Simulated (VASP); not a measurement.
Write the native input for VASP 6.6.1 that does the following.

```yaml
Task: single point
Functional: PBEsol
Potentials_or_basis: VASP PAW PBE potentials, release 64 (Sr_sv, Ti_sv, O)
Cutoff: 520 eV
k_mesh: 5 × 5 × 4
Occupations: fermi-dirac, width 0.05 eV
Spin: no spin polarisation
Dipole_correction: no
Further_INCAR_settings: ALGO = Normal; EDIFF = 1e-06; NBANDS = 28
```

The structure of SrTiO3 lies in POSCAR:

```
SrTiO3
1.0
    4.1221940000      0.0000000000      0.0000000000
    0.0000000000      4.1221940000      0.0000000000
    0.0000000000      0.0000000000      3.7183220000
Sr Ti O
1 1 3
Direct
    0.0000000000      0.0000000000      0.0000000000
    0.5000000000      0.5000000000      0.5000000000
    0.5000000000      0.5000000000      0.0000000000
    0.0000000000      0.5000000000      0.5000000000
    0.5000000000      0.0000000000      0.5000000000
```

The input as run:

INCAR

```
SYSTEM = SrTiO3
PREC = Accurate ; ENCUT = 520
EDIFF = 1E-6 ; ISMEAR = -1
SIGMA = 0.05 ; LREAL = .FALSE.
LASPH = .TRUE. ; NELM = 120
ALGO = Normal ; ISIF = 2
LWAVE = .FALSE. ; LCHARG = .FALSE.
GGA = PS ; NBANDS = 28
GGA_COMPAT = .FALSE.
```

KPOINTS

```
Automatic mesh
0
G
  5 5 4
  0 0 0
```

Potentials or basis: VASP PAW PBE potentials, release 64 (Sr_sv, Ti_sv, O).

Launch:

```console
$ cat potpaw_PBE.64/Sr_sv/POTCAR potpaw_PBE.64/Ti_sv/POTCAR potpaw_PBE.64/O/POTCAR > POTCAR
$ mpirun -np 1 vasp_std > vasp.out
```

It gave:

- Pressure: -7.9 GPa
- Band gap on the k mesh: 1.71 eV (least direct gap 1.90 eV)

Caveat: the k points lie up to 0.42 Å⁻¹ apart; the PAW data sets were made with another functional, which shifts forces and pressure a little.

Run time: 32 s on 1 thread of Intel Xeon 8481C (shared host), peak memory 0.19 GiB.
